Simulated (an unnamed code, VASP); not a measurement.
BaO: VASP beside the unnamed code

```
Ba O
1.0
     0.00000    2.71283    2.71283
     2.71283    0.00000    2.71283
     2.71283    2.71283    0.00000
Ba O
1 1
Cartesian
  0.0000 0.0000 0.0000
  2.7128 2.7128 2.7128
```

Alike in both runs: task single point; functional r2SCAN; k mesh 8 × 8 × 8; occupations fermi-dirac, width 0.05 eV; no spin polarisation.

|  | VASP | unnamed code |
| --- | --- | --- |
| version | VASP 6.6.1 | unnamed code |
| potentials or method | VASP PAW PBE potentials, release 64 (Ba_sv, O_h) | unnamed-code PAW |
| plane-wave cutoff (eV) | 1480 | 500 |
| valence electrons in the cell | 16 | 16 |

```csv
,VASP,unnamed code,unnamed code less VASP
gap on the k mesh at the Fermi level (eV),2.07,2.14,+0.066
least direct gap on the mesh (eV),2.07,2.14,+0.066
pressure (GPa),7.8,5.7,-2.12
```

VASP's potentials were made for PBE, not for r2SCAN.

Spin-orbit coupling is off throughout.

Run times:

- unnamed code: 2.8 s of wall time on 2 threads of an AMD EPYC 7R43 (Zen 3), started by `dft run input.yaml --threads 2 --pin off --max-ram 5632MiB --backend cpu --events-out ev --progress --plain --runs-dir out`.

Each time is that of a single run on a host shared with other jobs, which can slow it. A run may also have computed things that aren't shown. The unnamed code was a development build. These times show the scale of the cost.
